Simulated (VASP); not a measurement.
A run of VASP 6.6.1 is set up as follows.

File INCAR:

```
PREC = Accurate
ENCUT = 600
EDIFF = 1E-6
ISMEAR = 0
SIGMA = 0.2
LREAL = F
LASPH = T
NELM = 120
ALGO = Normal
ISIF = 2
LWAVE = F
LCHARG = F
GGA = PE
NBANDS = 30
GGA_COMPAT = F
```

The input KPOINTS:

```
regular mesh
0
Gamma
  4 4 4
```

Contents of POSCAR:

```
CdO5
1.0
    4.9308347173      0.0000000031      0.0000000000
   -2.4654173614      4.2702281255      0.0000000000
    0.0000000000      0.0000000000      2.9252058629
Cd O
1 5
Direct
    0.0000000000      0.0000000000      0.5000000000
    0.3333333333      0.6666666667      0.0000000000
    0.6666666667      0.3333333333      0.0000000000
    0.5000000000      0.0000000000      0.5000000000
    0.0000000000      0.5000000000      0.5000000000
    0.5000000000      0.5000000000      0.5000000000
```

Potentials or basis: VASP PAW PBE potentials, release 64 (Cd, O).

The run is started by

```bash
$ cat potpaw_PBE.64/Cd/POTCAR potpaw_PBE.64/O/POTCAR > POTCAR
$ mpirun -np 1 vasp_std > vasp.out
```

Problem. Estimate the band gap on the k mesh.

Solution. Zero (bands 21 and 22 overlap by 1.76 eV).

Problem. Predict the pressure.

Solution. 0.3 GPa.

Stress tensor (GPa, compression positive):
```
 0.53  0.00  0.00
 0.00  0.53  0.00
 0.00  0.00 -0.29
```

Caveat: the k points lie up to 0.54 Å⁻¹ apart, too coarse for converged energies and pressures of a metal.

The PBE single point behind this (6 atoms in its input) took 23 s of wall time on one MPI rank of Intel Xeon 8481C. The host was shared with other jobs, which can slow a run.
